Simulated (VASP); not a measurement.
Runs of VASP 6.6.1 on KAs2. The structure is that of space group P4/mmm (No. 123), or close to it. The cells are those of the table. 

```tsv
task	cell	k mesh	cutoff (eV)	gap on the mesh (eV)	pressure (GPa)	relaxed volume (Å³/atom)
single point	a = 3.843, b = 3.843, c = 5.704 Å, 3 atoms	4 × 4 × 4	520	none	0.0	-
relaxation of cell and atoms	relaxed from a = 3.771, b = 3.771, c = 4.444 Å, 3 atoms	4 × 4 × 4	600	none	0.0	(a)
single point	a = 3.771, b = 3.771, c = 4.444 Å, 3 atoms	4 × 4 × 4	520	none	18.0	-
single point	a = 3.834, b = 3.834, c = 5.726 Å, 3 atoms	12 × 12 × 8	520	none	0.1	-
relaxation of cell and atoms	relaxed from a = 3.843, b = 3.843, c = 5.704 Å, 3 atoms	12 × 12 × 8	600	none	0.1	28.11
```

Alike in all rows: level PBE; potentials or basis VASP PAW PBE potentials, release 64 (K_sv, As); no spin polarisation; smearing gaussian 0.1 eV.

**Question.** Estimate the missing entries.

**Answer.** (a) 28.16.

Caveats: some runs use coarse meshes; an odd number of electrons without spin polarisation forces a metal; a magnetic or distorted state may lie lower; the volume moved by over 15 % at a fixed basis, so the end points are rough (at least some runs).

A k mesh can miss the band edges, and the runs leave out spin-orbit coupling on As.

A gap of «none» marks levels without a gap at the run's occupations.

Wall time of the runs with 3 atoms in the input: PBE single point (3 runs), 9.4 to 72 s each; PBE cell relaxation (2 runs), 49 s to 2 min each. They ran on one MPI rank of Intel Xeon 6975P-C (Granite Rapids). Launch command: `mpirun -np 1 vasp_std > vasp.out`. Each time covers all that its run computed. The hosts were shared with other jobs, which can slow a run.
